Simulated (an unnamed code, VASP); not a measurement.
# Two plane-wave programs on C

INCAR

```
SYSTEM = C
ALGO = Normal
EDIFF = 1E-6
ENCUT = 520
GGA = PE
ISIF = 2
ISMEAR = 0
LASPH = .TRUE.
LCHARG = .FALSE.
LREAL = .FALSE.
LWAVE = .FALSE.
NBANDS = 16
NELM = 60
PREC = Accurate
SIGMA = 0.15
```

The input KPOINTS:

```
k-points
0
G
  18 18 6
  0 0 0
```

POSCAR

```
C
1.0
    1.2620124491     -2.1360444485      0.0000000000
    1.2620124491      2.1360444485      0.0000000000
    0.0000000000      0.0000000000      8.7070207245
C
4
Direct
    0.0833329406      0.9166670594      0.7503043452
    0.5833329406      0.4166670594      0.2496956548
    0.9166670594      0.0833329406      0.2496956548
    0.4166670594      0.5833329406      0.7503043452
```

Input for the unnamed code:

```yaml
crystal:
  lattice:
    - [1.2620124491, -2.1360444485, 0.0]
    - [1.2620124491, 2.1360444485, 0.0]
    - [0.0, 0.0, 8.7070207245]
  atoms:
    - { symbol: C, position: [0.0833329406, 0.9166670594, 0.7503043452] }
    - { symbol: C, position: [0.5833329406, 0.4166670594, 0.2496956548] }
    - { symbol: C, position: [0.9166670594, 0.0833329406, 0.2496956548] }
    - { symbol: C, position: [0.4166670594, 0.5833329406, 0.7503043452] }
basis:
  ecutwfc: 520.0
kpoints:
  mp_grid: { grid: [18, 18, 6] }
hamiltonian:
  xc: pbe
  pseudopotentials: { kind: paw, paw: { folder: soft_1 } }
scf:
  occupations: { method: gaussian, width: 0.15 }
output:
  forces: true
  stress: true
  eigenvalues: true
```

Change from the starting cell: normal strain along x +0.0233, normal strain along y +0.0000.

Alike in both runs: task single point; functional PBE; k mesh 18 × 18 × 6; occupations gaussian, width 0.15 eV; no spin polarisation.

```csv
,VASP,unnamed code
version,VASP 6.6.1,unnamed code
potentials or method,"VASP PAW PBE potentials, release 64 (C)","scalar-relativistic, plane waves, PAW"
plane-wave cutoff (eV),520,520
valence electrons in the cell,16,16
```

```tsv
	VASP	unnamed code	unnamed code less VASP
gap on the k mesh at the Fermi level (eV)	0.14	0.14	-0.001
least direct gap on the mesh (eV)	0.14	0.14	-0.001
pressure (GPa)	-6.5	-6.9	-0.33
traceless stress, the component that is largest in VASP (GPa)	-10.59	-10.76	-0.174
rms of the force components (eV/Å)	0.103	0.100	-0.0027
```

Atom by atom the forces differ by 0.003 eV/Å (rms over components).

Run times:

- unnamed code: 11 s of wall time on 2 threads of an Arm Neoverse V1, started by `dft run input.yaml --threads 2 --pin off --max-ram 4096MiB --backend cpu --events-out ev --progress --plain --runs-dir out`.

Each run was timed once on a shared host, so it is rough. A time includes anything else that the run computed. The unnamed code was a development build. These times show the scale of the cost.
